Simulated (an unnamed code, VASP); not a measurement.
One calculation of MgO, two programs

INCAR

```
SYSTEM = MgO
PREC = Accurate
ENCUT = 840
EDIFF = 1E-6
ISMEAR = -5
SIGMA = 0.1
LREAL = .False.
LASPH = .True.
NELM = 120
ALGO = Normal
ISIF = 2
LWAVE = .False.
LCHARG = .True.
GGA = PE
LELF = .True.
LVHAR = .True.
NBANDS = 15
GGA_COMPAT = .False.
```

Contents of KPOINTS:

```
Automatic mesh
0
Gamma
  9 9 9
  0 0 0
```

POSCAR

```
MgO
1.0
    0.0000000000      2.1080000000      2.1080000000
    2.1080000000      0.0000000000      2.1080000000
    2.1080000000      2.1080000000      0.0000000000
Mg O
1 1
Direct
    0.0000000000      0.0000000000      0.0000000000
    0.5000000000      0.5000000000      0.5000000000
```

Input for the unnamed code:

```yaml
crystal:
  lattice:
    - [0.0, 2.108, 2.108]
    - [2.108, 0.0, 2.108]
    - [2.108, 2.108, 0.0]
  atoms:
    - { symbol: Mg, position: [0.0, 0.0, 0.0] }
    - { symbol: O, position: [0.5, 0.5, 0.5] }
hamiltonian:
  xc: pbe
  pseudopotentials: { kind: paw }
basis:
  ecutwfc: 420
kpoints:
  mp_grid: { grid: [9, 9, 9] }
scf:
  occupations: { method: tetrahedron }
  lower_state_search: "off"
  max_iter: 70
output:
  forces: true
  stress: true
```

Alike in both runs: task single point; functional PBE; k mesh 9 × 9 × 9; occupations tetrahedron; no spin polarisation.

|  | VASP | unnamed code |
| --- | --- | --- |
| version | VASP 6.6.1 | unnamed code |
| potentials or method | VASP PAW PBE potentials, release 64 (Mg_sv, O) | PAW, plane waves, scalar-relativistic |
| plane-wave cutoff (eV) | 840 | 420 |
| valence electrons in the cell | 16 | 16 |

```csv
,VASP,unnamed code,unnamed code less VASP
gap on the k mesh at the Fermi level (eV),4.71,4.72,+0.003
pressure (GPa),4.3,4.2,-0.10
```

With one functional, cell and mesh, what is left measures potentials, basis and numerics. The unnamed code's warnings: band table not solved further, tetrahedron derivatives may miss energy slope.

Time and hardware:

|  | unnamed code | VASP |
| --- | --- | --- |
| wall time | 0.45 s | not given |
| run on | 2 threads | 1 core |
| processor | Arm Neoverse V1 | Intel Xeon Platinum 8488C (Sapphire Rapids) |
| launch command | `dft run input.yaml --threads 2 --pin off --max-ram 5120MiB --backend cpu --events-out ev --progress --plain --runs-dir out` | `mpirun -np 1 vasp_std > vasp.out` |

Each time is that of a single run on a shared host, so it is rough. A run may also have computed things that aren't shown. The unnamed code was a development build. These times show the scale of the cost.
